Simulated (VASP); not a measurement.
Here is a VASP 6.6.1 calculation.

File INCAR:

```
ALGO = Normal ; EDIFF = 1E-6
EDIFFG = -0.005 ; ENCUT = 600
GGA = PS ; IBRION = 2
ISIF = 3 ; ISMEAR = 0
LASPH = T ; LCHARG = F
LREAL = F ; LWAVE = F
NELM = 80 ; NSW = 100
PREC = Accurate ; SIGMA = 0.02
```

The input KPOINTS:

```
k-points
0
Gamma
  8 8 4
```

Contents of POSCAR:

```
F
1.0
    3.3275219471     -1.8465698535      0.0000000000
    3.3275219471      1.8465698535      0.0000000000
    0.0000000000      0.0000000000      6.6182859128
F
4
Direct
    0.9120695330      0.0879304670      0.0938635812
    0.5879304670      0.4120695330      0.5938635812
    0.4120695330      0.5879304670      0.4061364188
    0.0879304670      0.9120695330      0.9061364188
```

Potentials or basis: VASP PAW PBE potentials, release 64 (F).

Command:

```sh
$ cat potpaw_PBE.64/F/POTCAR > POTCAR
$ mpirun -np 1 vasp_std > vasp.out
```

(1) What does it give for the relaxed volume?

(2) Estimate the space group after relaxing (to 0.1 Å).

Results:

(1) 15.30 Å³/atom.

(2) Cmce (No. 64).

Caveat: the volume moved by over 15 % at a fixed basis, so the end points are rough; this functional lacks dispersion, which holds the molecules together, so the pressure and a relaxed volume are unreliable; the PAW data sets were made with another functional, which shifts forces and pressure a little.

Cost: the PBEsol cell relaxation behind this (4 atoms in its input) took 56 min on one MPI rank of virtual AMD Turin. The host was shared, so the time is rough.
